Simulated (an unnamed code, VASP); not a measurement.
## Mg in VASP and in the unnamed code

Contents of INCAR:

```
SYSTEM = Mg
PREC = Accurate ; ENCUT = 520
EDIFF = 1E-6 ; ISMEAR = 0
SIGMA = 0.1 ; LREAL = .False.
LASPH = .True. ; NELM = 120
ALGO = Normal ; ISIF = 2
LWAVE = .False. ; LCHARG = .False.
GGA = PE ; NBANDS = 7
GGA_COMPAT = .False.
```

File KPOINTS:

```
Automatic mesh
0
Gamma
  6 6 6
  0 0 0
```

File POSCAR:

```
Mg
1.0
    0.0000000000      4.0680120000      4.0680120000
    4.0680120000      0.0000000000      4.0680120000
    4.0680120000      4.0680120000      0.0000000000
Mg
1
Direct
    0.5000000000      0.5000000000      0.5000000000
```

Input for the unnamed code:

```yaml
crystal:
  lattice:
    - [0.0, 4.068012, 4.068012]
    - [4.068012, 0.0, 4.068012]
    - [4.068012, 4.068012, 0.0]
  atoms:
    - { symbol: Mg, position: [0.5, 0.5, 0.5] }
basis:
  ecutwfc: 420
  fft_grid_basis: typed
kpoints:
  mp_grid: { grid: [6, 6, 6] }
hamiltonian:
  xc: pbe
  pseudopotentials: { kind: paw }
scf:
  occupations: { method: gaussian, width: 0.1 }
output:
  forces: true
  stress: true
  eigenvalues: true
  bader: true
  write_density: true
  volumetric_format: npy
```

Alike in both runs: task single point; functional PBE; k mesh 6 × 6 × 6; occupations gaussian, width 0.1 eV; no spin polarisation.

```csv
,VASP,unnamed code
version,VASP 6.6.1,unnamed code
potentials or method,"VASP PAW PBE potentials, release 64 (Mg)","scalar-relativistic, plane waves, PAW"
plane-wave cutoff (eV),520,420
valence electrons in the cell,2,10
```

|  | VASP | unnamed code | unnamed code less VASP |
| --- | --- | --- | --- |
| gap on the k mesh at the Fermi level (eV) | 1.94 | 1.94 | 0.000 |

VASP's potentials hold 2 valence electrons a cell and the unnamed code's 10, so a difference there can come from the potentials and not from the codes.

Run times:

- unnamed code: 2.6 s of wall time on 2 threads of an Arm Neoverse N1, started by `dft run input.yaml --threads 2 --pin off --max-ram 4096MiB --backend cpu --events-out ev --progress --plain --runs-dir out`.

Each run was timed once on a host shared with other jobs, which can slow it. A run may also have computed things that aren't shown. The unnamed code was a development build. These times show the scale of the cost.
